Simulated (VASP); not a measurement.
# GaN in VASP: further runs, part 2 of 2

VASP 6.6.1.

## 4. Single point, LDA

This run uses another cell than the first one.

Contents of INCAR:

```
SYSTEM = GaN
ALGO = Normal ; DIPOL = 0.5 0.5 0.500
EDIFF = 1E-6 ; ENCUT = 520
GGA_COMPAT = .False. ; IDIPOL = 3
ISIF = 2 ; ISMEAR = 0
LASPH = .True. ; LCHARG = .False.
LDIPOL = .True. ; LREAL = .False.
LWAVE = .False. ; NBANDS = 16
NELM = 120 ; NELMDL = -8
PREC = Accurate ; SIGMA = 0.02
```

Contents of KPOINTS:

```
k-points
0
Gamma
  12 12 1
  0 0 0
```

Contents of POSCAR:

```
GaN
1.0
    3.2210000000      0.0000000000      0.0000000000
   -1.6105000000      2.7894678256      0.0000000000
    0.0000000000      0.0000000000     28.0000000000
Ga N
1 1
Direct
    0.3333333333      0.6666666667      0.5178571429
    0.6666666667      0.3333333333      0.4821428571
```

Potentials or basis: VASP PAW LDA potentials, release 64 (Ga_d, N).

Started as:

```console
cat potpaw_LDA.64/Ga_d/POTCAR potpaw_LDA.64/N/POTCAR > POTCAR
mpirun -np 1 vasp_std > vasp.out
```

OUTCAR:

```text
SYSTEM = GaN
   EDIFF = 1E-6
   ENCUT = 520
   ISIF = 2
   ISMEAR = 0
   LASPH = .True.
   LREAL = .False.
   NELM = 120
   NELMDL = -8
   PREC = Accurate

 ion  position               nearest neighbor table
   1  0.333  0.667  0.518-   2 2.11   2 2.11   2 2.11
   2  0.667  0.333  0.482-   1 2.11   1 2.11   1 2.11

  LATTYP: Found a hexagonal cell.
 ALAT       =     3.2210000000
 C/A-ratio  =     8.6929524992

  Lattice vectors:

 A1 = (   3.2210000000,   0.0000000000,   0.0000000000)
 A2 = (  -1.6105000000,   2.7894678256,   0.0000000000)
 A3 = (   0.0000000000,   0.0000000000,  28.0000000000)

Analysis of symmetry for initial positions (statically):
=====================================================================
 Subroutine PRICEL returns:
 Original cell was already a primitive cell.

 Routine SETGRP: Setting up the symmetry group for a
 hexagonal supercell.

 Subroutine GETGRP returns: Found  6 space group operations
 (whereof  6 operations were pure point group operations)
 out of a pool of 24 trial point group operations.

The static configuration has the point symmetry C_3v.

Analysis of symmetry for dynamics (positions and initial velocities):
=====================================================================
 Subroutine PRICEL returns:
 Original cell was already a primitive cell.

 Routine SETGRP: Setting up the symmetry group for a
 hexagonal supercell.

 Subroutine GETGRP returns: Found  6 space group operations
 (whereof  6 operations were pure point group operations)
 out of a pool of 24 trial point group operations.

The dynamic configuration has the point symmetry C_3v.

 Subroutine INISYM returns: Found  6 space group operations
 (whereof  6 operations are pure point group operations),
 and found     1 'primitive' translations

[... 112 lines left out ...]
   LORBIT       =      0    0 simple, 1 ext, 2 COOP (PROOUT), +10 PAW based schemes
   GGA     = CA    functional components
   LHFCALC =     F    Hartree Fock is set to
   AEXX    =    0.0000 exact exchange contribution
   IVDW    =     0    specifies the selected vdW correction
   LEPSILON=     F    determine dielectric tensor
   LRPA    =     F    only Hartree local field effects (RPA)
 non-spin polarized calculation
 Gauss-broadening in eV      SIGMA  =   0.02
  energy-cutoff  :      520.00
  volume of cell :      251.58
 maximum number of plane-waves:      6852
 NGX is ok and might be reduce to    24
   NGX = 11   NGY = 11   NGZ =105

 dipolmoment           0.000000      0.000000      0.000000 electrons x Angstroem

 number of electron      17.9999987 magnetization

 dipolmoment           0.000000      0.000000     -0.195213 electrons x Angstroem

 Free energy of the ion-electron system (eV)
  ---------------------------------------------------
  ext. energy  EPLUGINS =         0.00000000
  ---------------------------------------------------
  free energy    TOTEN  =       -10.29103723 eV

  energy without entropy =      -10.29088043  energy(sigma->0) =      -10.29095883

 E-fermi :  -4.1153     XC(G=0):  -1.7674

 val. band max:       -4.1730143683   @ k =   0.0000   0.0000   0.0000
 cond. band min:      -4.1153460037   @ k =   0.0000   0.0000   0.0000
 fundamental gap:      0.0576683645
 Fermi energy:        -4.1153464460

 k-point     1 :       0.0000    0.0000    0.0000
  band No.  band energies     occupation
      1     -18.7300      2.00000
      2     -18.4626      2.00000
      3     -18.4626      2.00000
      4     -18.3840      2.00000
      5     -18.3840      2.00000
      6     -17.6910      2.00000
[... 338 lines left out ...]
      3     -18.4453      2.00000
      4     -18.3905      2.00000
      5     -18.3260      2.00000
      6     -15.6466      2.00000
[... 8 lines left out ...]
     15       5.2309      0.00000
     16       5.4944      0.00000

------------------------ aborting loop because EDIFF is reached ----------------------------------------

 vacuum level on the upper side and lower side of the slab       (xc-potential included)        -1.936         1.921

  FORCE on cell =-STRESS in cart. coord.  units (eV):
  Direction    XX          YY          ZZ          XY          YZ          ZX
  --------------------------------------------------------------------------------------
  -------------------------------------------------------------------------------------
  Total       -2.8693513     -2.8693513     -5.4651007      0.0000000      0.0000000     -0.0000000
  in kB      -18.2736034    -18.2736034    -34.8047598      0.0000000      0.0000000     -0.0000000
  external PRESSURE =     -23.7839889 kB  Pullay stress =       0.0000000 kB

 VOLUME and BASIS-vectors are now :
 -----------------------------------------------------------------------------
  energy-cutoff  :      520.00
  volume of cell :      251.58
      direct lattice vectors                 reciprocal lattice vectors
     3.221000000  0.000000000  0.000000000     0.310462589  0.179245659  0.000000000
    -1.610500000  2.789467826  0.000000000     0.000000000  0.358491319  0.000000000
     0.000000000  0.000000000 28.000000000     0.000000000  0.000000000  0.035714286

 POSITION                                       TOTAL-FORCE (eV/Angst)
 -----------------------------------------------------------------------------------
     -0.00000      1.85965     14.50000         0.000000     -0.000000     -5.465046
      1.61050      0.92982     13.50000        -0.000000      0.000000      5.465046
 -----------------------------------------------------------------------------------
    total drift:                                0.000000     -0.000000      0.000132

  FREE ENERGIE OF THE ION-ELECTRON SYSTEM (eV)
  ---------------------------------------------------
  free  energy   TOTEN  =       -10.2910372338 eV

  energy  without entropy=      -10.2908804334  energy(sigma->0) =      -10.29095883

 vacuum level on the upper side and lower side of the slab        -1.048         2.921
```

stdout:

```text
POSCAR found type information on POSCAR GaN
 POSCAR found :  2 types and       2 ions
 scaLAPACK will be used
 LDA part: xc-table for (Slater(with rela. corr.)+CA(PZ))
 , standard interpolation
 POSCAR, INCAR and KPOINTS ok, starting setup
 FFT: planning ... GRIDC
 FFT: planning ... GRID_SOFT
 FFT: planning ... GRID
 WAVECAR not read
 entering main loop
```

Wall time 1.9 min (1 thread of Intel Xeon 8481C, shared host); peak memory 0.3 GiB.

What came out:

- Free energy: -10.2910 eV
- Largest force: 5.465 eV/Å
- Band gap on the k mesh: zero (filled and empty bands touch)

Forces on the atoms (eV/Å):
```
Ga   0.000  0.000 -5.465
N    0.000  0.000  5.465
```

## 5. The runs side by side

| cell | gap on the mesh (eV) | largest force (eV/Å) |
| --- | --- | --- |
| a = 3.343, b = 3.343, c = 28.000 Å, angles 90.0, 90.0, 120.0°, 2 atoms, atomic positions A | 1.42 | 1.36 |
| a = 3.221, b = 3.221, c = 28.000 Å, angles 90.0, 90.0, 120.0°, 2 atoms, atomic positions B | 0.51 | 4.74 |
| a = 3.221, b = 3.221, c = 28.000 Å, angles 90.0, 90.0, 120.0°, 2 atoms, atomic positions C | none | 5.47 |

Alike in all rows: task single point; level LDA; potentials or basis VASP PAW LDA potentials, release 64 (Ga_d, N); no spin polarisation; k mesh 12 × 12 × 1; cutoff (eV) 520; smearing gaussian 0.02 eV.

Caveats: semilocal functionals underestimate gaps, and a narrow one can read as zero (at least some runs).

Absolute energies hang on the potentials; compare differences alone.

The gap in the log of VASP goes by the Fermi energy; the results here count the filled bands.